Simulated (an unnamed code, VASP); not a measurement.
## One calculation of Te, two programs

```
CELL_PARAMETERS angstrom
0.00000 3.30955 3.30955
3.30955 0.00000 3.30955
3.30955 3.30955 0.00000
ATOMIC_POSITIONS crystal
Te 0.87500 0.87500 0.87500
Te 0.12500 0.12500 0.12500
```

Alike in both runs: task relaxation of cell and atoms; functional PBE; k mesh 11 × 11 × 11; occupations fermi-dirac, width 0.05 eV; no spin polarisation.

|  | VASP | unnamed code |
| --- | --- | --- |
| version | VASP 6.6.1 | unnamed code |
| potentials or method | VASP PAW PBE potentials, release 64 (Te) | PAW with the unnamed code's default frozen-core files, scalar-relativistic |
| plane-wave cutoff (eV) | 600 | 420 |
| valence electrons in the cell | 12 | 32 |

```tsv
	VASP	unnamed code	unnamed code less VASP
relaxed volume (Å³/atom)	46.33	46.36	+0.034
relaxed cell length with the largest relative difference (Å)	5.079	5.081	+0.0013
```

VASP's potentials hold 12 valence electrons a cell and the unnamed code's 32, so a difference there can come from the potentials and not from the codes.

Neither program's run includes spin-orbit coupling. Noted on VASP's run: the volume moved by over 15 %.

Time and hardware:

|  | VASP | unnamed code |
| --- | --- | --- |
| wall time | not given | 38 s |
| run on | 1 core | 1 thread |
| processor | Intel Xeon 6975P-C | Arm Neoverse V1 |
| launch command | `mpirun -np 1 vasp_std > vasp.out` | `dft run input.yaml --threads 1 --pin off --max-ram 3072MiB --backend cpu --events-out ev --progress --plain --runs-dir out` |

Each time is that of a single run on a shared host, so it is rough. The unnamed code's time covers its whole relaxation, of 8 steps. The unnamed code was a development build. These times show the scale of the cost.
